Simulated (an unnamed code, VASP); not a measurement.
# GaSb3 in VASP and in the unnamed code

```xyz
4
Lattice="0.0000 3.6831 3.7830 3.6831 0.0000 3.7830 3.6831 3.6831 0.0000" Properties=species:S:1:pos:R:3 pbc="T T T"
Ga    0.0000    0.0000    0.0000
Sb    1.8416    1.8416    1.8915
Sb    5.5247    5.5247    5.6744
Sb    3.6831    3.6831    3.7830
```

Alike in both runs: task single point; functional LDA; k mesh 10 × 10 × 10; occupations gaussian, width 0.15 eV; no spin polarisation.

```csv
,VASP,unnamed code
version,VASP 6.6.1,unnamed code
potentials or method,"VASP PAW LDA potentials, release 64 (Ga_d, Sb), cutoff 520 eV","scalar-relativistic, plane waves, PAW"
valence electrons in the cell,28,58
```

```tsv
	VASP	unnamed code	unnamed code less VASP
gap on the k mesh at the Fermi level (eV)	none	none	-
pressure (GPa)	-4.2	-4.2	-0.03
traceless stress, the component that is largest in VASP (GPa)	-0.60	-0.60	+0.006
```

LDA's correlation is that of Perdew and Zunger in VASP and of Perdew and Wang (1992) in the unnamed code. A gap of «none» marks a metal or a gap that the smearing closes. VASP's potentials hold 28 valence electrons a cell and the unnamed code's 58, so a difference there can come from the potentials and not from the codes.

Spin-orbit coupling is off throughout.

Cost of the runs:

|  | VASP | unnamed code |
| --- | --- | --- |
| wall time | not given | 19 s |
| run on | 1 core | 2 threads |
| processor | Intel Xeon 6975P-C | Arm Neoverse N1 |
| launch command | `mpirun -np 1 vasp_std > vasp.out` | `dft run input.yaml --threads 2 --pin off --max-ram 4096MiB --backend cpu --events-out ev --progress --plain --runs-dir out` |

Each run was timed once on a host shared with other jobs, which can slow it. A time includes anything else that the run computed. The unnamed code was a development build. These times show the scale of the cost.
